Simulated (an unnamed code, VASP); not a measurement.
# Na: VASP beside the unnamed code

```
Na
1.0
     3.62496    0.00000    0.00000
    -1.81248    3.13931    0.00000
     0.00000    0.00000   11.76728
Na
4
Cartesian
  0.0000 0.0000 0.0000
  0.0000 0.0000 5.8836
  0.0000 2.0929 2.9418
  1.8125 1.0464 8.8255
```

Alike in both runs: functional LDA; k mesh 10 × 10 × 3; occupations fermi-dirac, width 0.1 eV; no spin polarisation.

The unnamed code relaxed the structure, and its values are those at the end. VASP's run is a single point on that final structure, the one shown.

|  | VASP | unnamed code |
| --- | --- | --- |
| version | VASP 6.6.1 | unnamed code |
| potentials or method | VASP PAW LDA potentials, release 64 (Na_pv) | plane waves (420 eV) with PAW, scalar-relativistic |
| plane-wave cutoff (eV) | 520 | 420 |
| valence electrons in the cell | 28 | 36 |

|  | VASP | unnamed code | unnamed code less VASP |
| --- | --- | --- | --- |
| pressure (GPa) | 0.0 | 0.0 | 0.00 |

The unnamed code warns that its potentials were made for another functional, while VASP's fit it. LDA's correlation is that of Perdew and Zunger in VASP and of Perdew and Wang (1992) in the unnamed code. VASP's potentials hold 28 valence electrons a cell and the unnamed code's 36, so a difference there can come from the potentials and not from the codes.

Run times:

- unnamed code: 7.2 s of wall time on 2 threads of an Arm Neoverse V2.

Each time is that of a single run on a host shared with other jobs, which can slow it. The unnamed code's time covers its whole relaxation, of 5 steps. The unnamed code was a development build.
